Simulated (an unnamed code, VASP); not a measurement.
## MnS in VASP and in the unnamed code

The input POSCAR:

```
MnS
1.0
    0.0000000000      2.5607406661      2.5607406661
    2.5607406661      0.0000000000      2.5607406661
    2.5607406661      2.5607406661      0.0000000000
Mn S
1 1
Direct
    0.0000000000      0.0000000000      0.0000000000
    0.5000000000      0.5000000000      0.5000000000
```

Contents of INCAR.step1:

```
SYSTEM = MnS
PREC = Accurate ; ENCUT = 550
ISMEAR = 0 ; SIGMA = 0.05
LREAL = .FALSE. ; LASPH = .TRUE.
NELM = 200 ; ISPIN = 2
MAGMOM = 4.86 0 ; LMAXMIX = 4
NBANDS = 20 ; GGA = PE
ALGO = Normal ; EDIFF = 1E-5
LWAVE = .TRUE. ; LCHARG = .FALSE.
GGA_COMPAT = .FALSE.
```

Contents of INCAR.step2:

```
SYSTEM = MnS
PREC = Accurate ; ENCUT = 550
EDIFF = 1E-6 ; ISMEAR = 0
SIGMA = 0.05 ; LREAL = .FALSE.
LASPH = .TRUE. ; NELM = 200
ALGO = Normal ; ISIF = 2
LWAVE = .FALSE. ; LCHARG = .TRUE.
ISPIN = 2 ; MAGMOM = 4.86 0
LORBIT = 11 ; LMAXMIX = 4
METAGGA = R2SCAN ; LMIXTAU = .TRUE.
LUSE_VDW = .TRUE. ; IVDW_NL = 2
BPARAM = 11.95 ; CPARAM = 0.0093
LELF = .TRUE. ; LVHAR = .TRUE.
NBANDS = 20 ; ISTART = 1
GGA_COMPAT = .FALSE.
```

Contents of KPOINTS:

```
regular mesh
0
G
  8 8 8
  0 0 0
```

Input for the unnamed code:

```yaml
crystal:
  lattice:
    - [0.0, 2.5607406661, 2.5607406661]
    - [2.5607406661, 0.0, 2.5607406661]
    - [2.5607406661, 2.5607406661, 0.0]
  atoms:
    - { symbol: Mn, position: [0.0, 0.0, 0.0], spin: 4.86 }
    - { symbol: S, position: [0.5, 0.5, 0.5] }
basis:
  ecutwfc: 500
  ecutrho_ratio: 4
kpoints:
  mp_grid: { grid: [8, 8, 8] }
hamiltonian:
  xc: r2scan
  dispersion: rvv10
scf:
  occupations: { method: gaussian, width: 0.05 }
output:
  forces: true
  stress: true
  eigenvalues: true
  populations: true
magnetization:
  spin_polarized: true
```

Alike in both runs: task single point; functional r2SCAN; dispersion rVV10; k mesh 8 × 8 × 8; occupations gaussian, width 0.05 eV; collinear spin.

|  | VASP | unnamed code |
| --- | --- | --- |
| version | VASP 6.6.1 | unnamed code |
| potentials or method | VASP PAW PBE potentials, release 64 (Mn_pv, S) | scalar-relativistic, plane waves, PAW |
| plane-wave cutoff (eV) | 550 | 500 |
| valence electrons in the cell | 19 | 21 |

|  | VASP | unnamed code | unnamed code less VASP |
| --- | --- | --- | --- |
| gap on the k mesh at the Fermi level (eV) | none | none | - |
| pressure (GPa) | 3.2 | 3.1 | -0.11 |
| net moment per atom (μB) | 2.45 | 2.45 | 0.000 |
| size of the moment on the site where the two differ most (μB) | 4.43 | 4.36 | -0.066 |

VASP's potentials were made for PBE, not for r2SCAN. Site moments also hang on the region over which each program counts them. A gap of «none» marks a metal or a gap that the smearing closes. VASP's potentials hold 19 valence electrons a cell and the unnamed code's 21, so a difference there can come from the potentials and not from the codes. The unnamed code's warnings: stability check not made.

How long it took:

|  | VASP | unnamed code |
| --- | --- | --- |
| wall time | not given | 4.7 s |
| run on | 1 core | 4 threads |
| processor | Intel Xeon 8259CL | Arm Neoverse V2 |
| launch command | `mpirun -np 1 vasp_std > vasp.out` | `dft run input.yaml --threads 4 --pin off --max-ram 8192MiB --backend cpu --events-out ev --progress --plain --runs-dir out` |

Each time is that of a single run on a shared host, so it is rough. A run may also have computed things that aren't shown. The unnamed code was a development build. These times show the scale of the cost.
